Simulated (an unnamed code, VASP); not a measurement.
Two plane-wave programs on Co

```
Co
1.0
     2.45427    0.00000    0.00000
    -1.22714    2.12546    0.00000
     0.00000    0.00000    3.95678
Co
2
Direct
  0.33333 0.66667 0.25000
  0.66667 0.33333 0.75000
```

Alike in both runs: functional PBE; k mesh 18 × 18 × 10; occupations methfessel-paxton of order 1, width 0.1 eV; no spin polarisation.

The unnamed code relaxed the structure, and its values are those at the end. VASP's run is a single point on that final structure, the one shown.

|  | VASP | unnamed code |
| --- | --- | --- |
| version | VASP 6.6.1 | unnamed code |
| potentials or method | VASP PAW PBE potentials, release 64 (Co) | plane-wave PAW DFT |
| plane-wave cutoff (eV) | 600 | 420 |
| valence electrons in the cell | 18 | 34 |

|  | VASP | unnamed code | unnamed code less VASP |
| --- | --- | --- | --- |
| pressure (GPa) | -0.8 | 0.0 | +0.81 |

VASP's potentials hold 18 valence electrons a cell and the unnamed code's 34, so a difference there can come from the potentials and not from the codes.

How long it took:

|  | unnamed code | VASP |
| --- | --- | --- |
| wall time | 11 s | not given |
| run on | 2 threads | 1 core |
| processor | AMD EPYC 7R13 (Zen 3) | virtual AMD Turin |
| launch command | `dft run input.yaml --threads 2 --pin off --max-ram 30146MiB --backend cpu --events-out ev --progress --plain --runs-dir out` | `mpirun -np 1 vasp_std > vasp.out` |

Each run was timed once on a host shared with other jobs, which can slow it. The unnamed code's time covers its whole relaxation, of 7 steps. The unnamed code was a development build.
